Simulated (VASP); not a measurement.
# Ca27SbO26 (a cell with a defect) in VASP: further runs, part 2 of 2

VASP 6.6.1. Earlier steps stand in the parts before.

## (3) Relaxation of the atoms, PBE

The input, INCAR:

```
SYSTEM = Ca27SbO26
PREC = Accurate ; ENCUT = 520
EDIFF = 1E-6 ; ISMEAR = -1
SIGMA = 0.01 ; LREAL = Auto
LASPH = .TRUE. ; NELM = 60
ALGO = Normal ; ISIF = 2
LWAVE = .FALSE. ; LCHARG = .FALSE.
GGA = PE ; IBRION = 2
NSW = 60 ; EDIFFG = -0.03
NELECT = 432.0 ; LUSENCCL = .FALSE.
```

The input, KPOINTS:

```
Automatic mesh
0
G
  2 2 2
  0 0 0
```

The input, POSCAR:

```
Ca27SbO26
1.0
    0.0000000000      7.2195000000      7.2195000000
    7.2195000000      0.0000000000      7.2195000000
    7.2195000000      7.2195000000      0.0000000000
Ca Sb O
27 1 26
Direct
    0.0000000000      0.0000000000      0.0000000000
    0.0000000000      0.0000000000      0.3333333333
    0.0000000000      0.0000000000      0.6666666667
    0.0000000000      0.3333333333      0.0000000000
    0.0000000000      0.3333333333      0.3333333333
    0.0000000000      0.3333333333      0.6666666667
    0.0000000000      0.6666666667      0.0000000000
    0.0000000000      0.6666666667      0.3333333333
    0.0000000000      0.6666666667      0.6666666667
    0.3333333333      0.0000000000      0.0000000000
    0.3333333333      0.0000000000      0.3333333333
    0.3333333333      0.0000000000      0.6666666667
    0.3333333333      0.3333333333      0.0000000000
    0.3333333333      0.3333333333      0.3333333333
    0.3333333333      0.3333333333      0.6666666667
    0.3333333333      0.6666666667      0.0000000000
    0.3333333333      0.6666666667      0.3333333333
    0.3333333333      0.6666666667      0.6666666667
    0.6666666667      0.0000000000      0.0000000000
    0.6666666667      0.0000000000      0.3333333333
    0.6666666667      0.0000000000      0.6666666667
    0.6666666667      0.3333333333      0.0000000000
    0.6666666667      0.3333333333      0.3333333333
    0.6666666667      0.3333333333      0.6666666667
    0.6666666667      0.6666666667      0.0000000000
    0.6666666667      0.6666666667      0.3333333333
    0.6666666667      0.6666666667      0.6666666667
    0.1666666667      0.1666666667      0.1666666667
    0.1666666667      0.1666666667      0.5000000000
    0.1666666667      0.1666666667      0.8333333333
    0.1666666667      0.5000000000      0.1666666667
    0.1666666667      0.5000000000      0.5000000000
    0.1666666667      0.5000000000      0.8333333333
    0.1666666667      0.8333333333      0.1666666667
    0.1666666667      0.8333333333      0.5000000000
    0.1666666667      0.8333333333      0.8333333333
    0.5000000000      0.1666666667      0.1666666667
    0.5000000000      0.1666666667      0.5000000000
    0.5000000000      0.1666666667      0.8333333333
    0.5000000000      0.5000000000      0.1666666667
    0.5000000000      0.5000000000      0.5000000000
    0.5000000000      0.5000000000      0.8333333333
    0.5000000000      0.8333333333      0.1666666667
    0.5000000000      0.8333333333      0.5000000000
    0.5000000000      0.8333333333      0.8333333333
    0.8333333333      0.1666666667      0.1666666667
    0.8333333333      0.1666666667      0.5000000000
    0.8333333333      0.1666666667      0.8333333333
    0.8333333333      0.5000000000      0.1666666667
    0.8333333333      0.5000000000      0.5000000000
    0.8333333333      0.5000000000      0.8333333333
    0.8333333333      0.8333333333      0.1666666667
    0.8333333333      0.8333333333      0.5000000000
    0.8333333333      0.8333333333      0.8333333333
```

Potentials or basis: VASP PAW PBE potentials, release 64 (Ca_sv, Sb, O).

Run with:

```
$ cat potpaw_PBE.64/Ca_sv/POTCAR potpaw_PBE.64/Sb/POTCAR potpaw_PBE.64/O/POTCAR > POTCAR
$ mpirun -np 1 vasp_std > vasp.out
```

Run time: 23 min. Hardware: 1 × NVIDIA H100 80GB with 1 thread of Intel Xeon Platinum 8481C at 2.70GHz (Sapphire Rapids), shared host; peak memory 1.9 GiB.

It converged, with:

```
Free energy                  : -329.2042 eV
Energy gained by relaxing    : 84.2 meV/atom
Ionic steps                  : 10
Largest force after relaxing : 0.011 eV/Å
```

Forces in eV/Å, atoms in the order of the input:
```
Ca  -0.001 -0.001 -0.001
Ca   0.000  0.000  0.008
Ca   0.001  0.001 -0.001
Ca   0.000  0.008  0.000
Ca  -0.008  0.000  0.000
Ca  -0.008  0.008  0.000
Ca   0.001 -0.001  0.001
Ca  -0.008  0.000  0.008
Ca   0.000  0.008  0.008
Ca   0.008  0.000  0.000
Ca   0.000 -0.008  0.000
Ca   0.008 -0.008  0.000
Ca   0.000  0.000 -0.008
Ca   0.001  0.001  0.001
Ca  -0.001 -0.001  0.001
Ca   0.008  0.000 -0.008
Ca  -0.001  0.001 -0.001
Ca   0.000 -0.008 -0.008
Ca  -0.001  0.001  0.001
Ca   0.000 -0.008  0.008
Ca   0.008  0.000  0.008
Ca   0.000  0.008 -0.008
Ca   0.001 -0.001 -0.001
Ca  -0.008  0.000 -0.008
Ca   0.008  0.008  0.000
Ca  -0.008 -0.008  0.000
Ca   0.000  0.000  0.000
Sb   0.000  0.000  0.000
O   -0.002 -0.002  0.000
O    0.002  0.002  0.000
O   -0.002  0.000 -0.002
O   -0.002  0.002  0.002
O    0.000  0.002 -0.002
O    0.002  0.000  0.002
O    0.000 -0.002  0.002
O    0.002 -0.002 -0.002
O    0.000 -0.002 -0.002
O    0.002 -0.002  0.002
O    0.002  0.000 -0.002
O    0.002  0.002 -0.002
O   -0.002 -0.002 -0.002
O    0.000  0.000  0.003
O    0.002 -0.002  0.000
O    0.000  0.003  0.000
O   -0.003  0.000  0.000
O    0.000  0.002  0.002
O   -0.002  0.000  0.002
O   -0.002  0.002 -0.002
O   -0.002  0.002  0.000
O    0.003  0.000  0.000
O    0.000 -0.003  0.000
O   -0.002 -0.002  0.002
O    0.000  0.000 -0.003
O    0.002  0.002  0.002
```

Step by step:
```tsv
step	energy change (eV)	largest force (eV/Å)	pressure (GPa)
1	0.0000	5.8187	10.42
2	-3.6998	1.4733	8.75
3	-3.8828	1.0598	8.75
4	-4.4518	0.3455	8.72
5	-4.4826	0.2379	8.75
6	-4.5336	0.0966	8.75
7	-4.5376	0.1345	8.75
8	-4.5434	0.0457	8.77
9	-4.5436	0.0383	8.77
10	-4.5442	0.0112	8.77
```

Final structure:
```xyz
54
Lattice="0.0000 7.2195 7.2195 7.2195 0.0000 7.2195 7.2195 7.2195 0.0000" Properties=species:S:1:pos:R:3 pbc="T T T"
Ca    0.0129    0.0129    0.0129
Ca    9.6260    9.6260   14.1824
Ca    4.8001    4.8001    0.0129
Ca    9.6260   14.1824    9.6260
Ca    5.0696    9.6260    9.6260
Ca    7.2134    4.8191    2.4065
Ca    4.8001    0.0129    4.8001
Ca    7.2134    2.4065    4.8191
Ca    9.6260    4.8191    4.8191
Ca   14.1824    9.6260    9.6260
Ca    9.6260    5.0696    9.6260
Ca    4.8191    7.2134    2.4065
Ca    9.6260    9.6260    5.0696
Ca    4.8001    4.8001    4.8001
Ca    7.2324    7.2324    4.8001
Ca    4.8191    2.4065    7.2134
Ca    7.2324    4.8001    7.2324
Ca    9.6260    7.2134    7.2134
Ca    0.0129    4.8001    4.8001
Ca    2.4065    7.2134    4.8191
Ca    4.8191    9.6260    4.8191
Ca    2.4065    4.8191    7.2134
Ca    4.8001    7.2324    7.2324
Ca    7.2134    9.6260    7.2134
Ca    4.8191    4.8191    9.6260
Ca    7.2134    7.2134    9.6260
Ca    9.6260    9.6260    9.6260
Sb    2.4065    2.4065    2.4065
O     4.8850    4.8850    2.4065
O     7.1475    7.1475    2.4065
O     4.8850    2.4065    4.8850
O     7.2239    4.8086    4.8086
O     9.6260    7.1475    4.8850
O     7.1475    2.4065    7.1475
O     9.6260    4.8850    7.1475
O    12.0281    7.2239    7.2239
O     2.4065    4.8850    4.8850
O     4.8086    7.2239    4.8086
O     7.1475    9.6260    4.8850
O     4.8086    4.8086    7.2239
O     7.2239    7.2239    7.2239
O     9.6260    9.6260    7.2961
O     7.1475    4.8850    9.6260
O     9.6260    7.2961    9.6260
O    11.9559    9.6260    9.6260
O     2.4065    7.1475    7.1475
O     4.8850    9.6260    7.1475
O     7.2239   12.0281    7.2239
O     4.8850    7.1475    9.6260
O     7.2961    9.6260    9.6260
O     9.6260   11.9559    9.6260
O     7.2239    7.2239   12.0281
O     9.6260    9.6260   11.9559
O    12.0281   12.0281   12.0281
```

Levels at points of the mesh, in eV from the Fermi level:
| k point | band 212 | band 213 | band 214 | band 215 | band 216 | band 217 | band 218 | band 219 | band 220 | band 221 |
| --- | --- | --- | --- | --- | --- | --- | --- | --- | --- | --- |
| (0.00, 0.00, 0.00) | -2.58 | -2.58 | -0.37 | -0.37 | -0.37 | 1.45 | 1.45 | 1.61 | 1.61 | 1.61 |
| (0.50, 0.00, 0.00) | -2.85 | -2.85 | -0.65 | -0.46 | -0.46 | 1.92 | 1.92 | 1.92 | 1.92 | 2.00 |
| (0.50, 0.50, 0.00) | -2.67 | -2.67 | -0.61 | -0.48 | -0.48 | 1.10 | 2.44 | 2.44 | 2.45 | 2.58 |

Caveat: the cell carries a net charge on a neutralising background, which shifts energy and pressure; the cell is charged against a uniform background, so pressure and absolute levels hang on convention; spin-orbit coupling is left out, which moves the levels of the heavy elements.
